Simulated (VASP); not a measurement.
Write the native input for VASP 6.6.1 that does the following.

```
Task                   : single point
Functional             : PBEsol
Potentials or basis    : VASP PAW PBE potentials, release 64 (Ti_sv, Si)
Cutoff                 : 500 eV
k mesh                 : 10 × 10 × 8
Occupations            : gaussian, width 0.15 eV
Spin                   : no spin polarisation
Dipole correction      : no
Further INCAR settings : ALGO = Normal; EDIFF = 1e-06; NBANDS = 24
```

The structure of TiSi lies in POSCAR:

```
TiSi
1.0
   -3.6053394504      0.0000000000      0.0000000000
    0.0000000000      0.0000000000      3.7927044821
    0.0000000000      4.1325752560      0.0000000000
Ti Si
2 2
Direct
    0.0818984096      0.0195622098      0.5718468806
    0.4820372542      0.0452637175     -0.0158986506
    0.5838064535      0.5066600807      0.4988899357
    0.8522578827      0.4285139919     -0.0548381657
```

This cell differs from its parent crystal: atoms moved at random.

One way to write it, as run:

INCAR

```
SYSTEM = TiSi
PREC = Accurate ; ENCUT = 500
EDIFF = 1E-6 ; ISMEAR = 0
SIGMA = 0.15 ; LREAL = .False.
LASPH = .True. ; NELM = 120
ALGO = Normal ; ISIF = 2
LWAVE = .False. ; LCHARG = .False.
GGA = PS ; NBANDS = 24
GGA_COMPAT = .False.
```

KPOINTS

```
Automatic mesh
0
Gamma
  10 10 8
  0 0 0
```

Potentials or basis: VASP PAW PBE potentials, release 64 (Ti_sv, Si).

The run is started by

```console
$ cat potpaw_PBE.64/Ti_sv/POTCAR potpaw_PBE.64/Si/POTCAR > POTCAR
$ mpirun -np 1 vasp_std > vasp.out
```

It gave:

```json
{"Pressure": "28.0 GPa", "Largest force": "11.307 eV/Å", "Band gap on the k mesh": "zero (bands 16 and 17 overlap by 0.87 eV)"}
```

Caveat: the cell differs from its parent crystal (atoms moved at random); the stress differs along the axes, from 20 to 32 GPa; the PAW data sets were made with another functional, which shifts forces and pressure a little.

It took 5.2 min on 1 thread of Oxide Virtual Turin-like Processor, with other jobs on the host, peak memory 0.47 GiB.
